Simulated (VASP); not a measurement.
# MoWSeS3 (an interface model) in VASP: single point with PBEsol+D4

Aim: the single point of MoWSeS3 (an interface model) with PBEsol+D4.

Program: VASP 6.6.1. These are calculated values, not measurements. Logs are shortened: lines on timing, memory, paths and dates and some standing lists are left out, and cuts for length are marked.

## (1) The cell of the first run

The cell holds layers of an interface, 6 atoms: a = 3.158 Å, b = 3.158 Å, c = 24.540 Å, α = 90.00°, β = 90.00°, γ = 120.00°.

## (2) Single point, PBEsol+D4

The input, INCAR:

```
SYSTEM = MoWSeS3
PREC     = Accurate       ! precision mode
ENCUT    = 400            ! plane-wave cutoff, eV
EDIFF    = 1E-6           ! SCF threshold, eV
ISMEAR   = 0              ! smearing method
SIGMA    = 0.04           ! smearing width, eV
LREAL    = .FALSE.        ! projectors in reciprocal space
LASPH    = .TRUE.         ! aspherical terms in the spheres
NELM     = 120            ! most SCF steps
ALGO     = Normal         ! electronic algorithm
ISIF     = 2              ! what is computed and relaxed
LWAVE    = .FALSE.        ! write WAVECAR
LCHARG   = .TRUE.         ! write CHGCAR
LDIPOL   = .TRUE.       
IDIPOL   = 3            
DIPOL    = 0.5 0.5 0.499
GGA      = PS             ! functional
IVDW     = 13             ! dispersion correction
LELF     = .TRUE.         ! ELF
LVHAR    = .TRUE.       
LVACPOTAV= .TRUE.       
NBANDS   = 35             ! bands
GGA_COMPAT= .FALSE.      
NELMDL   = -8
```

The input, KPOINTS:

```
regular mesh
0
G
  12 12 1
  0 0 0
```

The input, POSCAR:

```
MoWSeS3
1.0
    3.1579785910      0.0000000000      0.0000000000
   -1.5789892955      2.7348896845      0.0000000000
    0.0000000000      0.0000000000     24.5400000000
S W Mo Se
3 1 1 1
Direct
    0.6666666667      0.3333333333      0.3128257487
    0.6666666667      0.3333333333      0.4399010823
    0.0000000000      0.0000000000      0.5565034189
    0.3333333333      0.6666666667      0.3764293058
    0.3333333333      0.6666666667      0.6190198729
    0.0000000000      0.0000000000      0.6888006040
```

Potentials or basis: VASP PAW PBE potentials, release 64 (S, W_sv, Mo_sv, Se).

The run is started by

```sh
cat potpaw_PBE.64/S/POTCAR potpaw_PBE.64/W_sv/POTCAR potpaw_PBE.64/Mo_sv/POTCAR potpaw_PBE.64/Se/POTCAR > POTCAR
mpirun -np 1 vasp_std > vasp.out
```

OUTCAR:

```text
SYSTEM = MoWSeS3
   PREC = Accurate
   ENCUT = 400
   EDIFF = 1E-6
   ISMEAR = 0
   LREAL = .FALSE.
   LASPH = .TRUE.
   NELM = 120
   ISIF = 2
   GGA = PS
   IVDW = 13
   NELMDL = -8

 ion  position               nearest neighbor table
   1  0.667  0.333  0.313-   4 2.40   4 2.40   4 2.40
   2  0.667  0.333  0.440-   4 2.40   4 2.40   4 2.40
   3  0.000  0.000  0.557-   5 2.38   5 2.38   5 2.38
   4  0.333  0.667  0.376-   2 2.40   2 2.40   2 2.40   1 2.40   1 2.40   1 2.40
   5  0.333  0.667  0.619-   3 2.38   3 2.38   3 2.38   6 2.50   6 2.50   6 2.50
   6  0.000  0.000  0.689-   5 2.50   5 2.50   5 2.50

  LATTYP: Found a hexagonal cell.
 ALAT       =     3.1579785910
 C/A-ratio  =     7.7707936558

  Lattice vectors:

 A1 = (   3.1579785910,   0.0000000000,   0.0000000000)
 A2 = (  -1.5789892955,   2.7348896845,   0.0000000000)
 A3 = (   0.0000000000,   0.0000000000,  24.5400000000)

Analysis of symmetry for initial positions (statically):
=====================================================================
 Subroutine PRICEL returns:
 Original cell was already a primitive cell.

 Routine SETGRP: Setting up the symmetry group for a
 hexagonal supercell.

 Subroutine GETGRP returns: Found  6 space group operations
 (whereof  6 operations were pure point group operations)
 out of a pool of 24 trial point group operations.

The static configuration has the point symmetry C_3v.

Analysis of symmetry for dynamics (positions and initial velocities):
=====================================================================
 Subroutine PRICEL returns:
 Original cell was already a primitive cell.

 Routine SETGRP: Setting up the symmetry group for a
 hexagonal supercell.

 Subroutine GETGRP returns: Found  6 space group operations
 (whereof  6 operations were pure point group operations)
 out of a pool of 24 trial point group operations.

The dynamic configuration has the point symmetry C_3v.

 Subroutine INISYM returns: Found  6 space group operations
 (whereof  6 operations are pure point group operations),
 and found     1 'primitive' translations

----------------------------------------------------------------------------------------

                                     Primitive cell

  volume of cell :     211.9452

  direct lattice vectors                    reciprocal lattice vectors
     3.157978591  0.000000000  0.000000000     0.316658258  0.182822731  0.000000000
    -1.578989296  2.734889685  0.000000000     0.000000000  0.365645461  0.000000000
     0.000000000  0.000000000 24.540000000     0.000000000  0.000000000  0.040749796

  length of vectors
     3.157978591  3.157978591 24.540000000     0.365645461  0.365645461  0.040749796

  position of ions in fractional coordinates (direct lattice)
     0.666666667  0.333333333  0.312825749
     0.666666667  0.333333333  0.439901082
     0.000000000  0.000000000  0.556503419
     0.333333333  0.666666667  0.376429306
     0.333333333  0.666666667  0.619019873
     0.000000000  0.000000000  0.688800604

  ion indices of the primitive-cell ions
   primitive index   ion index
                 1           1
                 2           2
                 3           3
                 4           4
                 5           5
                 6           6

----------------------------------------------------------------------------------------

 KPOINTS: regular mesh

Automatic generation of k-mesh.
 Grid dimensions read from file:
 generate k-points for:   12   12    1

 Generating k-lattice:

  Cartesian coordinates                     Fractional coordinates (reciprocal lattice)
     0.026388188  0.015235228  0.000000000     0.083333333  0.000000000  0.000000000
     0.000000000  0.030470455  0.000000000     0.000000000  0.083333333  0.000000000
     0.000000000  0.000000000  0.040749796     0.000000000  0.000000000  1.000000000

  Length of vectors
     0.030470455  0.030470455  0.040749796

  Shift w.r.t. Gamma in fractional coordinates (k-lattice)
     0.000000000  0.000000000  0.000000000

 Subroutine IBZKPT returns following result:
 ===========================================

 Found     19 irreducible k-points:

 Following reciprocal coordinates:
            Coordinates               Weight
  0.000000  0.000000  0.000000      1.000000
  0.083333 -0.000000  0.000000      6.000000
  0.166667 -0.000000  0.000000      6.000000
  0.250000 -0.000000  0.000000      6.000000
  0.333333  0.000000  0.000000      6.000000
  0.416667 -0.000000  0.000000      6.000000
[... 11 lines left out ...]
  0.333333  0.250000  0.000000     12.000000
  0.333333  0.333333  0.000000      2.000000
   k-points           NKPTS =     19   k-points in BZ     NKDIM =     19   number of bands    NBANDS=     35
   number of dos      NEDOS =    301   number of ions     NIONS =      6
   total plane-waves  NPLWV =  92160
   dimension x,y,z NGX =    24 NGY =   24 NGZ =  160
   dimension x,y,z NGXF=    48 NGYF=   48 NGZF=  320
   ions per type =               3   1   1   1
   NGX,Y,Z   is equivalent  to a cutoff of  12.63, 12.63, 10.84 a.u.
   NGXF,Y,Z  is equivalent  to a cutoff of  25.27, 25.27, 21.68 a.u.
 SYSTEM =  MoWSeS3
   PREC   = accura    normal or accurate (medium, high low for compatibility)
   ISTART =      0    job   : 0-new  1-cont  2-samecut
   ICHARG =      2    charge: 1-file 2-atom 10-const
   ISPIN  =      1    spin polarized calculation?
   LNONCOLLINEAR =      F non collinear calculations
   LSORBIT =      F    spin-orbit coupling
   LASPH  =      T    aspherical Exc in radial PAW
   ENCUT  =  400.0 eV  29.40 Ry    5.42 a.u.   5.15  5.15 40.02*2*pi/ulx,y,z
   NELM   =    120;   NELMIN=  2; NELMDL= -8     # of ELM steps
   EDIFF  = 0.1E-05   stopping-criterion for ELM
   LREAL  =      F    real-space projection
   EDIFFG = 0.1E-04   stopping-criterion for IOM
   NSW    =      0    number of steps for IOM
   IBRION =     -1    ionic relax: 0-MD 1-quasi-New 2-CG
   NFREE  =      0    steps in history (QN), initial steepest desc. (CG)
   ISIF   =      2    stress and relaxation
   ISYM   =      2    0-nonsym 1-usesym 2-fastsym
   POTIM  = 0.5000    time-step for ionic-motion
   TEBEG  =    0.0;   TEEND  =   0.0 temperature during run
   PSTRESS=    0.0 pullay stress
   NELECT =      52.0000    total number of electrons
   NUPDOWN=      -1.0000    fix difference up-down
   EMIN   =  10.00;   EMAX   =-10.00  energy-range for DOS
   EFERMI =   0.00;   METHOD = LEGACY
   ISMEAR =     0;   SIGMA  =   0.04  broadening in eV -4-tet -1-fermi 0-gaus
   EFERMI_NEDOS =   21; number of points for ismear=-14 and -15
   IALGO  =     38    algorithm
   IMIX   =      4    mixing-type and parameters
     AMIX     =   0.40;   BMIX     =  1.00
     AMIX_MAG =   1.60;   BMIX_MAG =  1.00
  volume/ion in A,a.u.               =      35.32       238.38
  Fermi-wavevector in a.u.,A,eV,Ry     =   1.024868  1.936720 14.290950  1.050355
  Thomas-Fermi vector in A             =   2.158678
   LORBIT       =      0    0 simple, 1 ext, 2 COOP (PROOUT), +10 PAW based schemes
   GGA     = PS    functional components
   LHFCALC =     F    Hartree Fock is set to
   AEXX    =    0.0000 exact exchange contribution
   IVDW    =    13    specifies the selected vdW correction
   LEPSILON=     F    determine dielectric tensor
   LRPA    =     F    only Hartree local field effects (RPA)
 non-spin polarized calculation
 Gauss-broadening in eV      SIGMA  =   0.04
  energy-cutoff  :      400.00
  volume of cell :      211.95
 maximum number of plane-waves:      3871
 NGX is ok and might be reduce to    24
   NGX = 11   NGY = 11   NGZ = 81

 dipolmoment           0.000000      0.000000      0.000031 electrons x Angstroem

 number of electron      51.9999998 magnetization

 dipolmoment           0.000000      0.000000     -0.031264 electrons x Angstroem

 Free energy of the ion-electron system (eV)
  ---------------------------------------------------
  ext. energy  EPLUGINS =         0.00000000
  ---------------------------------------------------
  free energy    TOTEN  =       -47.69452065 eV

  energy without entropy =      -47.69452065  energy(sigma->0) =      -47.69452065

 E-fermi :   1.6375     XC(G=0):  -6.0311

 val. band max:        1.3891208580   @ k =   0.0000   0.0000   0.0000
 cond. band min:       2.3258138328   @ k =   0.1667   0.1667   0.0000
 fundamental gap:      0.9366929748
 Fermi energy:         1.6374898437

 k-point     1 :       0.0000    0.0000    0.0000
  band No.  band energies     occupation
      1     -73.0684      2.00000
      2     -59.9619      2.00000
      3     -37.3403      2.00000
      4     -37.1586      2.00000
      5     -37.1586      2.00000
      6     -34.2165      2.00000
[... 27 lines left out ...]
     34       4.0979      0.00000
     35       5.5093      0.00000

 k-point     2 :       0.0833   -0.0000    0.0000
  band No.  band energies     occupation
      1     -73.0671      2.00000
      2     -59.9590      2.00000
      3     -37.3358      2.00000
      4     -37.1838      2.00000
      5     -37.1644      2.00000
      6     -34.2108      2.00000
[... 27 lines left out ...]
     34       4.0657      0.00000
     35       5.6841      0.00000

 k-point     3 :       0.1667   -0.0000    0.0000
  band No.  band energies     occupation
      1     -73.0636      2.00000
      2     -59.9513      2.00000
      3     -37.3233      2.00000
      4     -37.2521      2.00000
      5     -37.1803      2.00000
      6     -34.1952      2.00000
[... 27 lines left out ...]
     34       4.5546      0.00000
     35       6.1086      0.00000

 k-point     4 :       0.2500   -0.0000    0.0000
  band No.  band energies     occupation
      1     -73.0589      2.00000
      2     -59.9407      2.00000
      3     -37.3442      2.00000
      4     -37.3062      2.00000
      5     -37.2019      2.00000
      6     -34.1737      2.00000
[... 27 lines left out ...]
     34       5.0814      0.00000
     35       6.7404      0.00000

 k-point     5 :       0.3333    0.0000    0.0000
  band No.  band energies     occupation
      1     -73.0541      2.00000
      2     -59.9300      2.00000
      3     -37.4348      2.00000
      4     -37.2891      2.00000
      5     -37.2234      2.00000
      6     -34.2244      2.00000
[... 448 lines left out ...]
 k-point    17 :       0.2500    0.2500    0.0000
  band No.  band energies     occupation
      1     -73.0494      2.00000
      2     -59.9194      2.00000
      3     -37.4569      2.00000
      4     -37.3145      2.00000
      5     -37.2719      2.00000
      6     -34.2490      2.00000
[... 27 lines left out ...]
     34       6.0720      0.00000
     35       7.6382      0.00000

 k-point    18 :       0.3333    0.2500    0.0000
  band No.  band energies     occupation
      1     -73.0476      2.00000
      2     -59.9155      2.00000
      3     -37.4613      2.00000
      4     -37.3512      2.00000
      5     -37.2656      2.00000
      6     -34.2538      2.00000
[... 27 lines left out ...]
     34       6.2374      0.00000
     35       6.9870      0.00000

 k-point    19 :       0.3333    0.3333    0.0000
  band No.  band energies     occupation
      1     -73.0470      2.00000
      2     -59.9140      2.00000
      3     -37.4325      2.00000
      4     -37.3954      2.00000
      5     -37.2633      2.00000
      6     -34.2227      2.00000
[... 27 lines left out ...]
     34       6.5344      0.00000
     35       6.9803      0.00000

------------------------ aborting loop because EDIFF is reached ----------------------------------------

  DFT-D4 for vdW energy calculation

  Edisp (eV):   -1.33080

  FORCE on cell =-STRESS in cart. coord.  units (eV):
  Direction    XX          YY          ZZ          XY          YZ          ZX
  --------------------------------------------------------------------------------------
  -------------------------------------------------------------------------------------
  Total       0.07149     0.07149     0.02363     0.00000    -0.00000     0.00000
  in kB       0.54043     0.54043     0.17866     0.00000    -0.00000     0.00000
  external pressure =        0.42 kB  Pullay stress =        0.00 kB

 VOLUME and BASIS-vectors are now :
 -----------------------------------------------------------------------------
  energy-cutoff  :      400.00
  volume of cell :      211.95
      direct lattice vectors                 reciprocal lattice vectors
     3.157978591  0.000000000  0.000000000     0.316658258  0.182822731  0.000000000
    -1.578989296  2.734889685  0.000000000     0.000000000  0.365645461  0.000000000
     0.000000000  0.000000000 24.540000000     0.000000000  0.000000000  0.040749796

 POSITION                                       TOTAL-FORCE (eV/Angst)
 -----------------------------------------------------------------------------------
      1.57899      0.91163      7.67674        -0.000000      0.000000     -0.019419
      1.57899      0.91163     10.79517         0.000000      0.000000      0.014611
      0.00000      0.00000     13.65659        -0.000000      0.000000     -0.002341
     -0.00000      1.82326      9.23758         0.000000     -0.000000     -0.001463
     -0.00000      1.82326     15.19075        -0.000000      0.000000     -0.039298
      0.00000      0.00000     16.90317         0.000000     -0.000000      0.047910
 -----------------------------------------------------------------------------------
    total drift:                                0.000000     -0.000000      0.000017

  FREE ENERGIE OF THE ION-ELECTRON SYSTEM (eV)
  ---------------------------------------------------
  free  energy   TOTEN  =       -49.0253199421 eV

  energy  without entropy=      -49.0253199421  energy(sigma->0) =      -49.02531994

 vacuum level on the upper side and lower side of the slab         5.921         6.575
```

Wall time 3 min (1 thread of Intel Xeon 8481C, shared host); peak memory 0.35 GiB.

Results:

```
Free energy                : -49.0253 eV
Largest force              : 0.048 eV/Å
Band gap on the k mesh     : 0.94 eV (least direct gap 1.67 eV)
Dispersion energy per atom : -0.222 eV
```

Forces on the atoms (eV/Å):
```
S    0.000  0.000 -0.019
S    0.000  0.000  0.015
S    0.000  0.000 -0.002
W    0.000  0.000 -0.001
Mo   0.000  0.000 -0.039
Se   0.000  0.000  0.048
```

Caveat: the PAW data sets were made with another functional, which shifts forces and pressure a little; spin-orbit coupling is left out, which moves the levels of the heavy elements.
